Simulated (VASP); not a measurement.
# SiO2 (P1) in VASP: notebook

The runs below take SiO2 through single point, with LDA.

Program: VASP 6.6.1. These are calculated values, not measurements. Logs are shortened: lines on timing, memory, paths and dates and some standing lists are left out, and cuts for length are marked.

**1. The cell of the first run**

The typed cell holds 6 atoms: a = 5.090 Å, b = 5.090 Å, c = 5.090 Å, α = 121.75°, β = 121.75°, γ = 86.99°.

**2. Single point, LDA (last atom moved by 0.08 Å along z, cell strained by +1.0% along z)**

Input file INCAR:

```
ALGO     = Normal         # electronic algorithm
EDIFF    = 1E-6           # SCF threshold, eV
EFERMI   = MIDGAP       
ENCUT    = 520            # plane-wave cutoff, eV
GGA      = CA             # functional
GGA_COMPAT= False        
ISIF     = 2              # what is computed and relaxed
ISMEAR   = 0              # smearing method
KPAR     = 8            
LASPH    = True           # aspherical terms in the spheres
LCHARG   = False          # write CHGCAR
LREAL    = False          # projectors in reciprocal space
LWAVE    = False          # write WAVECAR
NBANDS   = 30             # bands
NELM     = 120            # most SCF steps
PREC     = Accurate       # precision mode
SIGMA    = 0.03           # smearing width, eV
```

Input file KPOINTS:

```
Automatic mesh
0
Gamma
  6 6 6
  0 0 0
```

Input file POSCAR:

```
SiO2
1.0
   -2.4772904627      2.4772904627      3.6922279546
    2.4772904627     -2.4772904627      3.6922279546
    2.4772904627      2.4772904627     -3.6922279546
Si O
2 4
Direct
    0.7500000000      0.2500000000      0.5000000000
    0.0000000000      0.0000000000      0.0000000000
    0.8750000000      0.0282138700      0.6532138700
    0.7782138700      0.1250000000      0.1532138700
    0.9717861300      0.6250000000      0.8467861300
    0.3859419000      0.2327280300      0.3467861300
```

Potentials or basis: VASP PAW LDA potentials, release 64 (Si, O).

Started as:

```sh
cat potpaw_LDA.64/Si/POTCAR potpaw_LDA.64/O/POTCAR > POTCAR
mpirun -np 8 vasp_std > vasp.out
```

OUTCAR:

```text
EDIFF = 1E-6
   EFERMI = MIDGAP
   ENCUT = 520
   GGA = CA
   ISIF = 2
   ISMEAR = 0
   LASPH = True
   LREAL = False
   NELM = 120
   PREC = Accurate

 Found    112 irreducible k-points:

 Following reciprocal coordinates:
            Coordinates               Weight
  0.000000  0.000000  0.000000      1.000000
  0.166667 -0.000000  0.000000      2.000000
 -0.000000  0.166667  0.000000      2.000000
 -0.000000  0.166667 -0.166667      2.000000
  0.166667 -0.000000 -0.166667      2.000000
  0.333333  0.000000 -0.000000      2.000000
   k-points           NKPTS =    112   k-points in BZ     NKDIM =    112   number of bands    NBANDS=     30
   number of dos      NEDOS =    301   number of ions     NIONS =      6
   total plane-waves  NPLWV =  64000
   dimension x,y,z NGX =    40 NGY =   40 NGZ =   40
   dimension x,y,z NGXF=    80 NGYF=   80 NGZF=   80
   ions per type =               2   4
   NGX,Y,Z   is equivalent  to a cutoff of  13.06, 13.06, 13.06 a.u.
   NGXF,Y,Z  is equivalent  to a cutoff of  26.13, 26.13, 26.13 a.u.
 SYSTEM =  unknown system
   PREC   = accura    normal or accurate (medium, high low for compatibility)
   ISTART =      0    job   : 0-new  1-cont  2-samecut
   ICHARG =      2    charge: 1-file 2-atom 10-const
   ISPIN  =      1    spin polarized calculation?
   LNONCOLLINEAR =      F non collinear calculations
   LSORBIT =      F    spin-orbit coupling
   LASPH  =      T    aspherical Exc in radial PAW
   ENCUT  =  520.0 eV  38.22 Ry    6.18 a.u.   9.46  9.46  9.46*2*pi/ulx,y,z
   NELM   =    120;   NELMIN=  2; NELMDL= -5     # of ELM steps
   EDIFF  = 0.1E-05   stopping-criterion for ELM
   LREAL  =      F    real-space projection
   EDIFFG = 0.1E-04   stopping-criterion for IOM
   NSW    =      0    number of steps for IOM
   IBRION =     -1    ionic relax: 0-MD 1-quasi-New 2-CG
   NFREE  =      0    steps in history (QN), initial steepest desc. (CG)
   ISIF   =      2    stress and relaxation
   ISYM   =      2    0-nonsym 1-usesym 2-fastsym
   POTIM  = 0.5000    time-step for ionic-motion
   TEBEG  =    0.0;   TEEND  =   0.0 temperature during run

   SCALEE = 1.0000    scale energy and forces
   PSTRESS=    0.0 pullay stress
   NELECT =      32.0000    total number of electrons
   NUPDOWN=      -1.0000    fix difference up-down
   EMIN   =  10.00;   EMAX   =-10.00  energy-range for DOS
   EFERMI =   0.00;   METHOD = MIDGAP
   ISMEAR =     0;   SIGMA  =   0.03  broadening in eV -4-tet -1-fermi 0-gaus
   EFERMI_NEDOS =   21; number of points for ismear=-14 and -15
   IALGO  =     38    algorithm
   IMIX   =      4    mixing-type and parameters
     AMIX     =   0.40;   BMIX     =  1.00
     AMIX_MAG =   1.60;   BMIX_MAG =  1.00
  volume/ion in A,a.u.               =      15.11       101.94
  Fermi-wavevector in a.u.,A,eV,Ry     =   1.157064  2.186534 18.215439  1.338797
  Thomas-Fermi vector in A             =   2.293679
   LORBIT       =      0    0 simple, 1 ext, 2 COOP (PROOUT), +10 PAW based schemes
   GGA     = CA    functional components
   LHFCALC =     F    Hartree Fock is set to
   AEXX    =    0.0000 exact exchange contribution
   IVDW    =     0    specifies the selected vdW correction
   LEPSILON=     F    determine dielectric tensor
   LRPA    =     F    only Hartree local field effects (RPA)

   CSHIFT  =0.1000    complex shift for real part using Kramers Kronig

   OMEGAMAX=  -1.0    maximum frequency
 non-spin polarized calculation
 Gauss-broadening in eV      SIGMA  =   0.03
  energy-cutoff  :      520.00
  volume of cell :       90.64
 maximum number of plane-waves:      2465
 NGX is ok and might be reduce to    40
   NGX = 19   NGY = 19   NGZ = 19

 number of electron      31.9999999 magnetization

 Free energy of the ion-electron system (eV)
  ---------------------------------------------------
  ext. energy  EPLUGINS =         0.00000000
  ---------------------------------------------------
  free energy    TOTEN  =       -51.79181230 eV

  energy without entropy =      -51.79181230  energy(sigma->0) =      -51.79181230

 E-fermi :   2.0791     XC(G=0):  -8.6964

 val. band max:       -0.7339858504   @ k =   0.0000   0.0000   0.0000
 cond. band min:       4.8922420151   @ k =   0.0000   0.0000   0.0000
 fundamental gap:      5.6262278656
 Fermi energy:         2.0791280823

 k-point     1 :       0.0000    0.0000    0.0000
  band No.  band energies     occupation
      1     -19.6702      2.00000
      2     -17.5386      2.00000
      3     -17.5303      2.00000
      4     -17.4930      2.00000
      5      -9.9920      2.00000
      6      -6.2936      2.00000
[... 20 lines left out ...]
     27      13.9346      0.00000
     28      14.0232      0.00000

 k-point     2 :       0.1667   -0.0000    0.0000
  band No.  band energies     occupation
      1     -19.5869      2.00000
      2     -17.6740      2.00000
      3     -17.5363      2.00000
      4     -17.5088      2.00000
      5      -9.7756      2.00000
      6      -6.3487      2.00000
[... 20 lines left out ...]
     27      14.0677      0.00000
     28      14.2781      0.00000

 k-point     3 :      -0.0000    0.1667    0.0000
  band No.  band energies     occupation
      1     -19.5865      2.00000
      2     -17.6693      2.00000
      3     -17.5374      2.00000
      4     -17.5137      2.00000
      5      -9.7725      2.00000
      6      -6.3539      2.00000
[... 20 lines left out ...]
     27      14.1043      0.00000
     28      14.2411      0.00000

 k-point     4 :      -0.0000    0.1667   -0.1667
  band No.  band energies     occupation
      1     -19.5866      2.00000
      2     -17.6752      2.00000
      3     -17.5380      2.00000
      4     -17.5065      2.00000
      5      -9.7735      2.00000
      6      -6.3592      2.00000
[... 20 lines left out ...]
     27      14.0565      0.00000
     28      14.3165      0.00000

 k-point     5 :       0.1667   -0.0000   -0.1667
  band No.  band energies     occupation
      1     -19.5866      2.00000
      2     -17.6803      2.00000
      3     -17.5388      2.00000
      4     -17.5001      2.00000
      5      -9.7746      2.00000
      6      -6.3639      2.00000
[... 20 lines left out ...]
     27      13.9645      0.00000
     28      14.3354      0.00000

 k-point     6 :       0.3333    0.0000   -0.0000
  band No.  band energies     occupation
      1     -19.3759      2.00000
      2     -18.0045      2.00000
      3     -17.5446      2.00000
      4     -17.5219      2.00000
      5      -9.2865      2.00000
      6      -6.5837      2.00000
[... 20 lines left out ...]
     27      13.9200      0.00000
     28      14.3019      0.00000

 [... further k-points ...]

 [bands above 28 left out]

------------------------ aborting loop because EDIFF is reached ----------------------------------------

  FORCE on cell =-STRESS in cart. coord.  units (eV):
  Direction    XX          YY          ZZ          XY          YZ          ZX
  --------------------------------------------------------------------------------------
  -------------------------------------------------------------------------------------
  Total       -1.2684114     -0.9784580     -1.6514900     -0.7671964      0.1552498     -0.9532648
  in kB      -22.4216916    -17.2961886    -29.1933663    -13.5617197      2.7443480    -16.8508495
  external PRESSURE =     -22.9704155 kB  Pullay stress =       0.0000000 kB

 VOLUME and BASIS-vectors are now :
 -----------------------------------------------------------------------------
  energy-cutoff  :      520.00
  volume of cell :       90.64
      direct lattice vectors                 reciprocal lattice vectors
    -2.477290463  2.477290463  3.692227955     0.000000000  0.201833417  0.135419591
     2.477290463 -2.477290463  3.692227955     0.201833417  0.000000000  0.135419591
     2.477290463  2.477290463 -3.692227955     0.201833417  0.201833417  0.000000000

 POSITION                                       TOTAL-FORCE (eV/Angst)
 -----------------------------------------------------------------------------------
      0.00000      2.47729      1.84611        -0.294180      0.902195      0.722859
      0.00000      0.00000      0.00000         0.188613      0.616193      0.603301
     -0.47953      3.71594      0.92306         0.167126      0.016207     -0.036414
     -1.23865      1.99776      2.76917        -0.242152      0.383053      0.282736
      1.23865      2.95683      2.76917         0.235622      0.062114      0.287100
      0.47953      1.23865      1.00386        -0.055027     -1.979762     -1.859583
 -----------------------------------------------------------------------------------
    total drift:                                0.000030      0.000107     -0.000029

  FREE ENERGIE OF THE ION-ELECTRON SYSTEM (eV)
  ---------------------------------------------------
  free  energy   TOTEN  =       -51.7918122988 eV

  energy  without entropy=      -51.7918122988  energy(sigma->0) =      -51.79181230
```

It took 49 s on 8 MPI ranks of Intel Xeon 6975P-C (Granite Rapids), shared host; peak memory 0.35 GiB.

Results:

```
Free energy            : -51.7918 eV
Pressure               : -2.3 GPa
Largest force          : 2.717 eV/Å
Band gap on the k mesh : 5.63 eV
```

Forces on the atoms (eV/Å):
```
Si  -0.294  0.902  0.723
Si   0.189  0.616  0.603
O    0.167  0.016 -0.036
O   -0.242  0.383  0.283
O    0.236  0.062  0.287
O   -0.055 -1.980 -1.860
```

Levels at points of the mesh, in eV from the valence-band top:
| k point | band 12 | band 13 | band 14 | band 15 | band 16 | band 17 | band 18 | band 19 | band 20 | band 21 |
| --- | --- | --- | --- | --- | --- | --- | --- | --- | --- | --- |
| (0.00, 0.00, 0.00) | -1.61 | -1.58 | -0.69 | -0.01 | 0.00 | 5.63 | 8.52 | 10.19 | 10.29 | 10.32 |
| (0.50, 0.00, 0.00) | -1.65 | -1.50 | -0.79 | -0.50 | -0.14 | 7.94 | 8.61 | 9.38 | 9.89 | 10.51 |
| (0.00, 0.50, 0.00) | -1.62 | -1.53 | -0.85 | -0.53 | -0.10 | 7.94 | 8.70 | 9.30 | 9.78 | 10.58 |
| (0.00, 0.50, 0.50) | -1.65 | -1.51 | -0.79 | -0.51 | -0.14 | 7.90 | 8.62 | 9.39 | 9.91 | 10.49 |
| (0.50, 0.00, 0.50) | -1.66 | -1.49 | -0.74 | -0.47 | -0.20 | 7.91 | 8.52 | 9.48 | 9.96 | 10.47 |
| (0.50, 0.50, 0.00) | -2.07 | -1.02 | -0.96 | -0.35 | -0.33 | 8.74 | 8.82 | 9.75 | 9.97 | 10.71 |
| (0.00, 0.00, 0.50) | -2.11 | -1.02 | -0.96 | -0.36 | -0.34 | 8.76 | 8.85 | 9.77 | 9.98 | 10.77 |
| (0.50, 0.50, 0.50) | -2.12 | -1.53 | -1.42 | -0.32 | -0.31 | 8.56 | 8.59 | 9.92 | 9.93 | 11.17 |

Caveat: the cell differs from its parent crystal (last atom moved by 0.08 Å along z, cell strained by +1.0% along z); forces of over 1 eV/Å act on the atoms, so gaps and moduli don't describe the material at rest.

**3. Single point, LDA (last atom moved by 0.08 Å along z, cell strained by +1.0% along z)**

Edit INCAR of step 2 so:

```diff
@@ -1,5 +1,5 @@
 ALGO     = Normal         # electronic algorithm
-EDIFF    = 1E-6           # SCF threshold, eV
+EDIFF    = 1E-8           # SCF threshold, eV
 EFERMI   = MIDGAP       
-ENCUT    = 520            # plane-wave cutoff, eV
+ENCUT    = 840            # plane-wave cutoff, eV
 GGA      = CA             # functional
@@ -13,3 +13,3 @@
 LWAVE    = False          # write WAVECAR
-NBANDS   = 30             # bands
+NBANDS   = 44             # bands
 NELM     = 120            # most SCF steps
```

Input file KPOINTS:

```
Automatic mesh
0
Gamma
  9 9 10
  0 0 0
```

POSCAR is that of step 2.

Potentials or basis: VASP PAW LDA potentials, release 64 (Si, O).

Started as:

```sh
cat potpaw_LDA.64/Si/POTCAR potpaw_LDA.64/O/POTCAR > POTCAR
mpirun -np 8 vasp_std > vasp.out
```

Run time: 11 min. Hardware: 8 MPI ranks of Intel Xeon 6975P-C (Granite Rapids), shared host; peak memory 1.9 GiB.

It converged, with:

- Free energy: -51.8369 eV
- Pressure: -2.3 GPa
- Largest force: 2.709 eV/Å
- Band gap on the k mesh: 5.63 eV

Forces in eV/Å, atoms in the order of the input:
```
Si  -0.293  0.899  0.722
Si   0.187  0.613  0.601
O    0.177  0.016 -0.036
O   -0.242  0.393  0.282
O    0.235  0.052  0.287
O   -0.065 -1.972 -1.855
```

Stress tensor (GPa, compression positive):
```
-2.27 -1.35 -1.68
-1.35 -1.75  0.28
-1.68  0.28 -2.94
```

Levels at points of the mesh, in eV from the valence-band top:
| k point | band 12 | band 13 | band 14 | band 15 | band 16 | band 17 | band 18 | band 19 | band 20 | band 21 |
| --- | --- | --- | --- | --- | --- | --- | --- | --- | --- | --- |
| (0.00, 0.00, 0.00) | -1.61 | -1.58 | -0.69 | -0.01 | 0.00 | 5.63 | 8.52 | 10.19 | 10.30 | 10.33 |
| (0.00, 0.00, 0.50) | -2.11 | -1.02 | -0.96 | -0.36 | -0.34 | 8.76 | 8.85 | 9.77 | 9.98 | 10.77 |

Caveat: the cell differs from its parent crystal (last atom moved by 0.08 Å along z, cell strained by +1.0% along z); an odd mesh through Γ misses points on the zone boundary, where band edges can lie; forces of over 1 eV/Å act on the atoms, so gaps and moduli don't describe the material at rest.
